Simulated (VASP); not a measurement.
# Hf2TiTe5 (F-43m) in VASP: single point with PBE

Aim: the single point of Hf2TiTe5 with PBE.

All numbers are computed with VASP 6.6.1; they aren't measurements. Logs are shortened: lines on timing, memory, paths and dates and some standing lists are left out, and cuts for length are marked.

## Step 1: The cell of the first run

The structure is cubic, space group F-43m (No. 216). Conventional cell: a = 12.055 Å, b = 12.055 Å, c = 12.055 Å, α = 90.00°, β = 90.00°, γ = 90.00°. Within 3.5 Å of Hf (site symmetry -43m) lie 4 Te at 2.68 Å. Within 3.4 Å of Ti (site symmetry -43m) lie 4 Te at 2.54 Å. Te (site symmetry 3m) has 1 Ti at 2.54 Å and 1 Hf at 2.68 Å within 3.4 Å.

The cell was generated, and may not be a known phase.

## Step 2: Single point, PBE

File INCAR:

```
SYSTEM = Hf2TiTe5
PREC = Accurate
ENCUT = 500
EDIFF = 1E-6
ISMEAR = 0
SIGMA = 0.2
LREAL = .FALSE.
LASPH = .TRUE.
NELM = 120
ALGO = Normal
ISIF = 2
LWAVE = .FALSE.
LCHARG = .FALSE.
GGA = PE
NBANDS = 41
GGA_COMPAT = .FALSE.
```

File KPOINTS:

```
regular mesh
0
G
  3 3 3
  0 0 0
```

File POSCAR:

```
Hf2TiTe5
1.0
    0.0000000000      6.0273269055      6.0273269055
    6.0273269055      0.0000000000      6.0273269055
    6.0273269055      6.0273269055      0.0000000000
Hf Ti Te
2 1 5
Direct
    0.2500000000      0.2500000000      0.2500000000
    0.7500000000      0.7500000000      0.7500000000
    0.0000000000      0.0000000000      0.0000000000
    0.8782094123      0.8782094123      0.8782094123
    0.8782094123      0.8782094123      0.3653717631
    0.8782094123      0.3653717631      0.8782094123
    0.3653717631      0.8782094123      0.8782094123
    0.5000000000      0.5000000000      0.5000000000
```

Potentials or basis: VASP PAW PBE potentials, release 64 (Hf_pv, Ti_sv, Te).

The run is started by

```
> cat potpaw_PBE.64/Hf_pv/POTCAR potpaw_PBE.64/Ti_sv/POTCAR potpaw_PBE.64/Te/POTCAR > POTCAR
> mpirun -np 1 vasp_std > vasp.out
```

OUTCAR:

```text
SYSTEM = Hf2TiTe5
   PREC = Accurate
   ENCUT = 500
   EDIFF = 1E-6
   ISMEAR = 0
   LREAL = .FALSE.
   LASPH = .TRUE.
   NELM = 120
   ISIF = 2
   GGA = PE

 ion  position               nearest neighbor table
   1  0.250  0.250  0.250-
   2  0.750  0.750  0.750-   5 2.68   6 2.68   7 2.68   4 2.68
   3  0.000  0.000  0.000-   4 2.54   5 2.54   6 2.54   7 2.54
   4  0.878  0.878  0.878-   3 2.54   2 2.68
   5  0.878  0.878  0.365-   3 2.54   2 2.68
   6  0.878  0.365  0.878-   3 2.54   2 2.68
   7  0.365  0.878  0.878-   3 2.54   2 2.68
   8  0.500  0.500  0.500-

  LATTYP: Found a face centered cubic cell.
 ALAT       =    12.0546538110

  Lattice vectors:

 A1 = (   0.0000000000,   6.0273269055,   6.0273269055)
 A2 = (   6.0273269055,   0.0000000000,   6.0273269055)
 A3 = (   6.0273269055,   6.0273269055,   0.0000000000)

Analysis of symmetry for initial positions (statically):
=====================================================================
 Subroutine PRICEL returns:
 Original cell was already a primitive cell.

 Routine SETGRP: Setting up the symmetry group for a
 face centered cubic supercell.

 Subroutine GETGRP returns: Found 24 space group operations
 (whereof 24 operations were pure point group operations)
 out of a pool of 48 trial point group operations.

The static configuration has the point symmetry T_d .

Analysis of symmetry for dynamics (positions and initial velocities):
=====================================================================
 Subroutine PRICEL returns:
 Original cell was already a primitive cell.

 Routine SETGRP: Setting up the symmetry group for a
 face centered cubic supercell.

 Subroutine GETGRP returns: Found 24 space group operations
 (whereof 24 operations were pure point group operations)
 out of a pool of 48 trial point group operations.

The dynamic configuration has the point symmetry T_d .

 Subroutine INISYM returns: Found 24 space group operations
 (whereof 24 operations are pure point group operations),
 and found     1 'primitive' translations

----------------------------------------------------------------------------------------

                                     Primitive cell

  volume of cell :     437.9295

  direct lattice vectors                    reciprocal lattice vectors
     0.000000000  6.027326905  6.027326905    -0.082955514  0.082955514  0.082955514
     6.027326905  0.000000000  6.027326905     0.082955514 -0.082955514  0.082955514
     6.027326905  6.027326905  0.000000000     0.082955514  0.082955514 -0.082955514

  length of vectors
     8.523927455  8.523927455  8.523927455     0.143683165  0.143683165  0.143683165

  position of ions in fractional coordinates (direct lattice)
     0.250000000  0.250000000  0.250000000
     0.750000000  0.750000000  0.750000000
     0.000000000  0.000000000  0.000000000
     0.878209412  0.878209412  0.878209412
     0.878209412  0.878209412  0.365371763
     0.878209412  0.365371763  0.878209412
     0.365371763  0.878209412  0.878209412
     0.500000000  0.500000000  0.500000000

  ion indices of the primitive-cell ions
   primitive index   ion index
                 1           1
                 2           2
                 3           3
                 4           4
                 5           5
                 6           6
                 7           7
                 8           8

----------------------------------------------------------------------------------------

 KPOINTS: regular mesh

Automatic generation of k-mesh.
 Grid dimensions read from file:
 generate k-points for:    3    3    3

 Generating k-lattice:

  Cartesian coordinates                     Fractional coordinates (reciprocal lattice)
    -0.027651838  0.027651838  0.027651838     0.333333333  0.000000000  0.000000000
     0.027651838 -0.027651838  0.027651838     0.000000000  0.333333333  0.000000000
     0.027651838  0.027651838 -0.027651838     0.000000000  0.000000000  0.333333333

  Length of vectors
     0.047894388  0.047894388  0.047894388

  Shift w.r.t. Gamma in fractional coordinates (k-lattice)
     0.000000000  0.000000000  0.000000000

 Subroutine IBZKPT returns following result:
 ===========================================

 Found      4 irreducible k-points:

 Following reciprocal coordinates:
            Coordinates               Weight
  0.000000  0.000000  0.000000      1.000000
  0.333333  0.000000  0.000000      8.000000
  0.333333  0.333333  0.000000      6.000000
 -0.333333  0.333333  0.000000     12.000000
   k-points           NKPTS =      4   k-points in BZ     NKDIM =      4   number of bands    NBANDS=     41
   number of dos      NEDOS =    301   number of ions     NIONS =      8
   total plane-waves  NPLWV = 262144
   dimension x,y,z NGX =    64 NGY =   64 NGZ =   64
   dimension x,y,z NGXF=   128 NGYF=  128 NGZF=  128
   ions per type =               2   1   5
   NGX,Y,Z   is equivalent  to a cutoff of  12.48, 12.48, 12.48 a.u.
   NGXF,Y,Z  is equivalent  to a cutoff of  24.96, 24.96, 24.96 a.u.
 SYSTEM =  Hf2TiTe5
   PREC   = accura    normal or accurate (medium, high low for compatibility)
   ISTART =      0    job   : 0-new  1-cont  2-samecut
   ICHARG =      2    charge: 1-file 2-atom 10-const
   ISPIN  =      1    spin polarized calculation?
   LNONCOLLINEAR =      F non collinear calculations
   LSORBIT =      F    spin-orbit coupling
   LASPH  =      T    aspherical Exc in radial PAW
   ENCUT  =  500.0 eV  36.75 Ry    6.06 a.u.  15.54 15.54 15.54*2*pi/ulx,y,z
   NELM   =    120;   NELMIN=  2; NELMDL= -5     # of ELM steps
   EDIFF  = 0.1E-05   stopping-criterion for ELM
   LREAL  =      F    real-space projection
   EDIFFG = 0.1E-04   stopping-criterion for IOM
   NSW    =      0    number of steps for IOM
   IBRION =     -1    ionic relax: 0-MD 1-quasi-New 2-CG
   NFREE  =      0    steps in history (QN), initial steepest desc. (CG)
   ISIF   =      2    stress and relaxation
   ISYM   =      2    0-nonsym 1-usesym 2-fastsym
   POTIM  = 0.5000    time-step for ionic-motion
   TEBEG  =    0.0;   TEEND  =   0.0 temperature during run
   PSTRESS=    0.0 pullay stress
   NELECT =      62.0000    total number of electrons
   NUPDOWN=      -1.0000    fix difference up-down
   EMIN   =  10.00;   EMAX   =-10.00  energy-range for DOS
   EFERMI =   0.00;   METHOD = LEGACY
   ISMEAR =     0;   SIGMA  =   0.20  broadening in eV -4-tet -1-fermi 0-gaus
   EFERMI_NEDOS =   21; number of points for ismear=-14 and -15
   IALGO  =     38    algorithm
   IMIX   =      4    mixing-type and parameters
     AMIX     =   0.40;   BMIX     =  1.00
     AMIX_MAG =   1.60;   BMIX_MAG =  1.00
  volume/ion in A,a.u.               =      54.74       369.41
  Fermi-wavevector in a.u.,A,eV,Ry     =   0.853239  1.612388  9.905268  0.728017
  Thomas-Fermi vector in A             =   1.969651
   LORBIT       =      0    0 simple, 1 ext, 2 COOP (PROOUT), +10 PAW based schemes
   GGA     = PE    functional components
   LHFCALC =     F    Hartree Fock is set to
   AEXX    =    0.0000 exact exchange contribution
   IVDW    =     0    specifies the selected vdW correction
   LEPSILON=     F    determine dielectric tensor
   LRPA    =     F    only Hartree local field effects (RPA)
 non-spin polarized calculation
 Gauss-broadening in eV      SIGMA  =   0.20
  energy-cutoff  :      500.00
  volume of cell :      437.93
 maximum number of plane-waves:     11150
 NGX is ok and might be reduce to    64

 number of electron      62.0000003 magnetization

 Free energy of the ion-electron system (eV)
  ---------------------------------------------------
  ext. energy  EPLUGINS =         0.00000000
  ---------------------------------------------------
  free energy    TOTEN  =       -37.27112063 eV

  energy without entropy =      -36.93409585  energy(sigma->0) =      -37.10260824

 E-fermi :   0.8430     XC(G=0):  -6.8795

 val. band max:        0.7745624338   @ k =  -0.3333   0.3333   0.0000
 cond. band min:       0.9626942875   @ k =   0.0000   0.0000   0.0000
 fundamental gap:      0.1881318537
 Fermi energy:         0.8430309270

 k-point     1 :       0.0000    0.0000    0.0000
  band No.  band energies     occupation
      1     -56.8309      2.00000
      2     -33.1156      2.00000
      3     -33.1156      2.00000
      4     -33.1156      2.00000
      5     -32.7370      2.00000
      6     -32.7370      2.00000
[... 33 lines left out ...]
     40       1.5258      0.00000
     41       1.5258      0.00000

 k-point     2 :       0.3333    0.0000    0.0000
  band No.  band energies     occupation
      1     -56.8309      2.00000
      2     -33.1156      2.00000
      3     -33.1156      2.00000
      4     -33.1156      2.00000
      5     -32.7370      2.00000
      6     -32.7370      2.00000
[... 33 lines left out ...]
     40       2.0259      0.00000
     41       2.0259      0.00000

 k-point     3 :       0.3333    0.3333    0.0000
  band No.  band energies     occupation
      1     -56.8309      2.00000
      2     -33.1156      2.00000
      3     -33.1156      2.00000
      4     -33.1156      2.00000
      5     -32.7370      2.00000
      6     -32.7370      2.00000
[... 33 lines left out ...]
     40       2.1097      0.00000
     41       2.1097      0.00000

 k-point     4 :      -0.3333    0.3333    0.0000
  band No.  band energies     occupation
      1     -56.8309      2.00000
      2     -33.1156      2.00000
      3     -33.1156      2.00000
      4     -33.1156      2.00000
      5     -32.7370      2.00000
      6     -32.7370      2.00000
[... 33 lines left out ...]
     40       2.1259      0.00000
     41       2.1522      0.00000

------------------------ aborting loop because EDIFF is reached ----------------------------------------

  FORCE on cell =-STRESS in cart. coord.  units (eV):
  Direction    XX          YY          ZZ          XY          YZ          ZX
  --------------------------------------------------------------------------------------
  -------------------------------------------------------------------------------------
  Total       -1.0549658     -1.0549658     -1.0549658      0.0000000      0.0000000      0.0000000
  in kB       -3.8596214     -3.8596214     -3.8596214      0.0000000      0.0000000      0.0000000
  external PRESSURE =      -3.8596214 kB  Pullay stress =       0.0000000 kB

 VOLUME and BASIS-vectors are now :
 -----------------------------------------------------------------------------
  energy-cutoff  :      500.00
  volume of cell :      437.93
      direct lattice vectors                 reciprocal lattice vectors
     0.000000000  6.027326905  6.027326905    -0.082955514  0.082955514  0.082955514
     6.027326905  0.000000000  6.027326905     0.082955514 -0.082955514  0.082955514
     6.027326905  6.027326905  0.000000000     0.082955514  0.082955514 -0.082955514

 POSITION                                       TOTAL-FORCE (eV/Angst)
 -----------------------------------------------------------------------------------
      3.01366      3.01366      3.01366        -0.000000     -0.000000      0.000000
      9.04099      9.04099      9.04099        -0.000000     -0.000000      0.000000
      0.00000      0.00000      0.00000        -0.000000     -0.000000      0.000000
     10.58651     10.58651     10.58651        -0.079573     -0.079573     -0.079573
      7.49547      7.49547     10.58651         0.079573      0.079573     -0.079573
      7.49547     10.58651      7.49547         0.079573     -0.079573      0.079573
     10.58651      7.49547      7.49547        -0.079573      0.079573      0.079573
      6.02733      6.02733      6.02733        -0.000000     -0.000000      0.000000
 -----------------------------------------------------------------------------------
    total drift:                               -0.000000     -0.000000     -0.000000

  FREE ENERGIE OF THE ION-ELECTRON SYSTEM (eV)
  ---------------------------------------------------
  free  energy   TOTEN  =       -37.2711206300 eV

  energy  without entropy=      -36.9340958509  energy(sigma->0) =      -37.10260824
```

It took 10 min on 1 thread of Intel Xeon 8481C, shared host; peak memory 0.57 GiB.

What came out:

```yaml
Free_energy: -37.2711 eV
Pressure: -0.4 GPa
Largest_force: 0.138 eV/Å
Band_gap_on_the_k_mesh: 0.19 eV (least direct gap 0.24 eV)
```

Forces in eV/Å, atoms in the order of the input:
```
Hf   0.000  0.000  0.000
Hf   0.000  0.000  0.000
Ti   0.000  0.000  0.000
Te  -0.080 -0.080 -0.080
Te   0.080  0.080 -0.080
Te   0.080 -0.080  0.080
Te  -0.080  0.080  0.080
Te   0.000  0.000  0.000
```

Caveat: spin-orbit coupling is left out, which moves the levels of the heavy elements; an odd mesh through Γ misses points on the zone boundary, where band edges can lie.
